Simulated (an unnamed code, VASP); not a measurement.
## One calculation of SnS2, two programs

Contents of INCAR:

```
SYSTEM = SnS2
PREC = Accurate
ENCUT = 400
EDIFF = 1E-6
ISMEAR = 0
SIGMA = 0.02
LREAL = .FALSE.
LASPH = .TRUE.
NELM = 120
ALGO = Normal
ISIF = 2
LWAVE = .FALSE.
LCHARG = .FALSE.
LDIPOL = .TRUE.
IDIPOL = 3
DIPOL = 0.5 0.5 0.500
GGA = PE
IVDW = 12
NBANDS = 20
GGA_COMPAT = .FALSE.
NELMDL = -8
```

KPOINTS

```
regular mesh
0
G
  9 9 1
  0 0 0
```

The input POSCAR:

```
SnS2
1.0
    3.5910000000      0.0000000000      0.0000000000
   -1.7955000000      3.1098972250      0.0000000000
    0.0000000000      0.0000000000     31.9155374534
S Sn
2 1
Direct
    0.0000000000      0.0000000000      0.4523103193
    0.6666666667      0.3333333333      0.5477183946
    0.3333333333      0.6666666667      0.5000147132
```

Input for the unnamed code:

```yaml
crystal:
  lattice:
    - [3.591, 0.0, 0.0]
    - [-1.7955, 3.109897225, 0.0]
    - [0.0, 0.0, 31.9155374534]
  atoms:
    - { symbol: S, position: [0.0, 0.0, 0.4523103193] }
    - { symbol: Sn, position: [0.3333333333, 0.6666666667, 0.5000147132] }
    - { symbol: S, position: [0.6666666667, 0.3333333333, 0.5477183946] }
  periodic: [true, true, false]
basis:
  ecutwfc: 420
kpoints:
  mp_grid: { grid: [9, 9, 1] }
hamiltonian:
  xc: pbe
  dispersion: d3bj
scf:
  occupations: { method: gaussian, width: 0.02 }
output:
  forces: true
  stress: true
  eigenvalues: true
  write_density: true
  write_potential: true
  elf: true
  volumetric_format: npy
```

Alike in both runs: task single point; functional PBE; dispersion D3(BJ); k mesh 9 × 9 × 1; occupations gaussian, width 0.02 eV; no spin polarisation.

```csv
,VASP,unnamed code
version,VASP 6.6.1,unnamed code
potentials or method,"VASP PAW PBE potentials, release 64 (S, Sn_d), cutoff 400 eV","scalar-relativistic, plane waves, PAW"
valence electrons in the cell,26,26
```

The unnamed code gave:

* gap on the k mesh at the Fermi level (eV): 1.52
* least direct gap on the mesh (eV): 1.86
* rms of the force components (eV/Å): 0.072

Q: Which values does VASP return?

A: gap on the k mesh at the Fermi level (eV): 1.52; least direct gap on the mesh (eV): 1.86; rms of the force components (eV/Å): 0.075.

The unnamed code's warnings: structure snapped to symmetry, xc potential rough in thin density.

Cost of the runs:

|  | unnamed code | VASP |
| --- | --- | --- |
| wall time | 5.7 s | not given |
| run on | 1 thread | 1 core |
| processor | Intel Xeon Platinum 8488C (Sapphire Rapids) | Intel Xeon 6975P-C (Granite Rapids) |
| launch command | `dft run input.yaml --threads 1 --pin off --max-ram 3072MiB --backend cpu --events-out ev --progress --plain --runs-dir out` | `mpirun -np 1 vasp_std > vasp.out` |

Each time is that of a single run on a shared host, so it is rough. A time includes anything else that the run computed. The unnamed code was a development build. These times show the scale of the cost.
